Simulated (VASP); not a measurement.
Here is a VASP 6.6.1 calculation.

The input INCAR:

```
PREC = Accurate
ENCUT = 520
EDIFF = 1E-7
ISMEAR = 0
SIGMA = 0.15
LREAL = F
LASPH = T
NELM = 80
ALGO = Normal
ISIF = 2
LWAVE = F
LCHARG = F
GGA = PS
NBANDS = 32
```

The input KPOINTS:

```
regular mesh
0
Gamma
  16 16 16
```

The input POSCAR:

```
VN2
1.0
   -2.2368387356      2.2368387356      2.5166634980
    2.2368387356     -2.2368387356      2.5166634980
    2.2368387356      2.2368387356     -2.5166634980
V N
2 4
Direct
    0.2500000000      0.2500000000      0.0000000000
    0.7500000000      0.7500000000      0.0000000000
    0.1142608421      0.6142608421      0.7285216842
    0.6142608421      0.8857391579      0.5000000000
    0.8857391579      0.3857391579      0.2714783159
    0.3857391579      0.1142608421      0.5000000000
```

Potentials or basis: VASP PAW PBE potentials, release 64 (V_sv, N).

Run with:

```bash
$ cat potpaw_PBE.64/V_sv/POTCAR potpaw_PBE.64/N/POTCAR > POTCAR
$ mpirun -np 1 vasp_std > vasp.out
```

Task: Predict the band gap on the k mesh.

Result: Zero (bands 23 and 24 overlap by 0.42 eV).

Task: What does it give for the pressure?

Result: -33.9 GPa.

Task: Predict the largest force.

Result: 0.777 eV/Å.

Forces in eV/Å, atoms in the order of the input:
```
V    0.000  0.000  0.000
V    0.000  0.000  0.000
N   -0.549 -0.549  0.000
N    0.549 -0.549  0.000
N    0.549  0.549  0.000
N   -0.549  0.549  0.000
```

Caveat: the cell differs from its parent crystal (strain +0.050 along x and y, +0.025 along z); the stress differs along the axes, from -39 to -23 GPa; the PAW data sets were made with another functional, which shifts forces and pressure a little; the run has no spin polarisation.

Time and hardware: the PBEsol single point behind this (6 atoms in its input) took 17 min of wall time on one MPI rank of AMD EPYC 7R13. The host was shared with other jobs.
